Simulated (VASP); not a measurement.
# Hg (Immm) in VASP: single point with PBE

Aim: the single point of Hg with PBE.

All numbers are computed with VASP 6.6.1; they aren't measurements. Logs are shortened: lines on timing, memory, paths and dates and some standing lists are left out, and cuts for length are marked.

## (1) The cell of the first run

The typed cell holds 1 atom: a = 3.361 Å, b = 3.361 Å, c = 3.361 Å, α = 109.41°, β = 109.51°, γ = 109.49°.

The cell was generated, and may not be a known phase.

## (2) Single point, PBE

Contents of INCAR:

```
SYSTEM = Hg
  PREC = Accurate
  ENCUT = 500
  EDIFF = 1E-6
  ISMEAR = 0
  SIGMA = 0.1
  LREAL = .FALSE.
  LASPH = .TRUE.
  NELM = 120
  ALGO = Normal
  ISIF = 2
  LWAVE = .FALSE.
  LCHARG = .FALSE.
  GGA = PE
  NBANDS = 12
  GGA_COMPAT = .FALSE.
```

Contents of KPOINTS:

```
regular mesh
0
G
  20 20 20
  0 0 0
```

Contents of POSCAR:

```
Hg
1.0
   -1.9420806111      1.9395434568      1.9400194151
    1.9420806111     -1.9395434568      1.9400194151
    1.9420806111      1.9395434568     -1.9400194151
Hg
1
Direct
    0.0000000000      0.0000000000      0.0000000000
```

Potentials or basis: VASP PAW PBE potentials, release 64 (Hg).

Launch:

```sh
cat potpaw_PBE.64/Hg/POTCAR > POTCAR
mpirun -np 1 vasp_std > vasp.out
```

OUTCAR:

```text
SYSTEM = Hg
   PREC = Accurate
   ENCUT = 500
   EDIFF = 1E-6
   ISMEAR = 0
   LREAL = .FALSE.
   LASPH = .TRUE.
   NELM = 120
   ISIF = 2
   GGA = PE

 ion  position               nearest neighbor table
   1  0.000  0.000  0.000-

  LATTYP: Found a body centered orthorhombic cell.
 ALAT       =     3.8790869136
 B/A-ratio  =     1.0002453971
 C/A-ratio  =     1.0013081193

  Lattice vectors:

 A1 = (  -1.9420806111,  -1.9395434568,  -1.9400194151)
 A2 = (  -1.9420806111,   1.9395434568,   1.9400194151)
 A3 = (   1.9420806111,   1.9395434568,  -1.9400194151)

Analysis of symmetry for initial positions (statically):
=====================================================================
 Subroutine PRICEL returns:
 Original cell was already a primitive cell.

 Routine SETGRP: Setting up the symmetry group for a
 body centered orthorhombic supercell.

 Subroutine GETGRP returns: Found  8 space group operations
 (whereof  8 operations were pure point group operations)
 out of a pool of  8 trial point group operations.

The static configuration has the point symmetry D_2h.

Analysis of symmetry for dynamics (positions and initial velocities):
=====================================================================
 Subroutine PRICEL returns:
 Original cell was already a primitive cell.

 Routine SETGRP: Setting up the symmetry group for a
 body centered orthorhombic supercell.

 Subroutine GETGRP returns: Found  8 space group operations
 (whereof  8 operations were pure point group operations)
 out of a pool of  8 trial point group operations.

The dynamic configuration has the point symmetry D_2h.

 Subroutine INISYM returns: Found  8 space group operations
 (whereof  8 operations are pure point group operations),
 and found     1 'primitive' translations

----------------------------------------------------------------------------------------

                                     Primitive cell

  volume of cell :      29.2303

  direct lattice vectors                    reciprocal lattice vectors
    -1.942080611  1.939543457  1.940019415     0.000000000  0.257792626  0.257729379
     1.942080611 -1.939543457  1.940019415     0.257455843  0.000000000  0.257729379
     1.942080611  1.939543457 -1.940019415     0.257455843  0.257792626  0.000000000

  length of vectors
     3.361127973  3.361127973  3.361127973     0.364529108  0.364291015  0.364335764

[... 85 lines left out ...]
   ISYM   =      2    0-nonsym 1-usesym 2-fastsym
   POTIM  = 0.5000    time-step for ionic-motion
   TEBEG  =    0.0;   TEEND  =   0.0 temperature during run
   PSTRESS=    0.0 pullay stress
   NELECT =      12.0000    total number of electrons
   NUPDOWN=      -1.0000    fix difference up-down
   EMIN   =  10.00;   EMAX   =-10.00  energy-range for DOS
   EFERMI =   0.00;   METHOD = LEGACY
   ISMEAR =     0;   SIGMA  =   0.10  broadening in eV -4-tet -1-fermi 0-gaus
   EFERMI_NEDOS =   21; number of points for ismear=-14 and -15
   IALGO  =     38    algorithm
   IMIX   =      4    mixing-type and parameters
     AMIX     =   0.40;   BMIX     =  1.00
     AMIX_MAG =   1.60;   BMIX_MAG =  1.00
  volume/ion in A,a.u.               =      29.23       197.26
  Fermi-wavevector in a.u.,A,eV,Ry     =   1.216721  2.299269 20.142197  1.480410
  Thomas-Fermi vector in A             =   2.352065
   LORBIT       =      0    0 simple, 1 ext, 2 COOP (PROOUT), +10 PAW based schemes
   GGA     = PE    functional components
   LHFCALC =     F    Hartree Fock is set to
   AEXX    =    0.0000 exact exchange contribution
   IVDW    =     0    specifies the selected vdW correction
   LEPSILON=     F    determine dielectric tensor
   LRPA    =     F    only Hartree local field effects (RPA)
 non-spin polarized calculation
 Gauss-broadening in eV      SIGMA  =   0.10
  energy-cutoff  :      500.00
  volume of cell :       29.23
 maximum number of plane-waves:       767
 NGX is ok and might be reduce to    28

 number of electron      11.9999998 magnetization

 Free energy of the ion-electron system (eV)
  ---------------------------------------------------
  ext. energy  EPLUGINS =         0.00000000
  ---------------------------------------------------
  free energy    TOTEN  =        -0.18181287 eV

  energy without entropy =       -0.18117653  energy(sigma->0) =       -0.18149470

 E-fermi :   1.2251     XC(G=0):  -9.7060

 val. band max:        1.2132059672   @ k =  -0.4500  -0.1500   0.0500
 cond. band min:       1.2929644165   @ k =  -0.4000  -0.4500   0.3000
 fundamental gap:      0.0797584493
 Fermi energy:         1.2251192851

 k-point     1 :       0.0000    0.0000    0.0000
  band No.  band energies     occupation
      1      -6.2187      2.00000
      2      -5.2623      2.00000
      3      -5.2619      2.00000
      4      -5.2599      2.00000
      5      -4.6767      2.00000
      6      -4.6744      2.00000
      7      14.8174      0.00000
      8      14.8278      0.00000
      9      14.8303      0.00000
     10      15.6933      0.00000
     11      15.7066      0.00000
     12      15.7096      0.00000
[... 331 lines left out ...]
 k-point    24 :      -0.4000    0.0500    0.0000
  band No.  band energies     occupation
      1      -5.6567      2.00000
      2      -5.5013      2.00000
      3      -4.7433      2.00000
      4      -4.6647      2.00000
      5      -4.4449      2.00000
      6      -2.5373      2.00000
      7       3.5495      0.00000
      8       9.7777      0.00000
      9      10.8766      0.00000
     10      14.3477      0.00000
     11      15.3864      0.00000
     12      18.6523      0.00000

 [... further k-points ...]

------------------------ aborting loop because EDIFF is reached ----------------------------------------

  FORCE on cell =-STRESS in cart. coord.  units (eV):
  Direction    XX          YY          ZZ          XY          YZ          ZX
  --------------------------------------------------------------------------------------
  -------------------------------------------------------------------------------------
  Total        0.0109731      0.0127506      0.0124178      0.0000000     -0.0000000      0.0000000
  in kB        0.6014631      0.6988913      0.6806471      0.0000000     -0.0000000      0.0000000
  external PRESSURE =       0.6603338 kB  Pullay stress =       0.0000000 kB

 VOLUME and BASIS-vectors are now :
 -----------------------------------------------------------------------------
  energy-cutoff  :      500.00
  volume of cell :       29.23
      direct lattice vectors                 reciprocal lattice vectors
    -1.942080611  1.939543457  1.940019415     0.000000000  0.257792626  0.257729379
     1.942080611 -1.939543457  1.940019415     0.257455843  0.000000000  0.257729379
     1.942080611  1.939543457 -1.940019415     0.257455843  0.257792626  0.000000000

 POSITION                                       TOTAL-FORCE (eV/Angst)
 -----------------------------------------------------------------------------------
      0.00000      0.00000      0.00000        -0.000000      0.000000      0.000000
 -----------------------------------------------------------------------------------
    total drift:                               -0.000000     -0.000000     -0.000000

  FREE ENERGIE OF THE ION-ELECTRON SYSTEM (eV)
  ---------------------------------------------------
  free  energy   TOTEN  =        -0.1818128746 eV

  energy  without entropy=       -0.1811765332  energy(sigma->0) =       -0.18149470
```

stdout:

```text
POSCAR found type information on POSCAR Hg
 POSCAR found :  1 types and       1 ions
 scaLAPACK will be used
 LDA part: xc-table for (Slater+PW92), standard interpolation
 POSCAR, INCAR and KPOINTS ok, starting setup
 FFT: planning ... GRIDC
 FFT: planning ... GRID_SOFT
 FFT: planning ... GRID
 WAVECAR not read
 entering main loop
```

Run time: 4.9 min. Hardware: 1 thread of Intel Xeon Platinum 8488C (Sapphire Rapids), shared host; peak memory 0.47 GiB.

Results:

* Free energy: -0.1818 eV
* Pressure: 0.1 GPa
* Band gap on the k mesh: zero (bands 6 and 7 overlap by 2.32 eV)

Caveat: spin-orbit coupling is left out, which moves the levels of the heavy elements.

The gap in the log of VASP goes by the Fermi energy; the results here count the filled bands.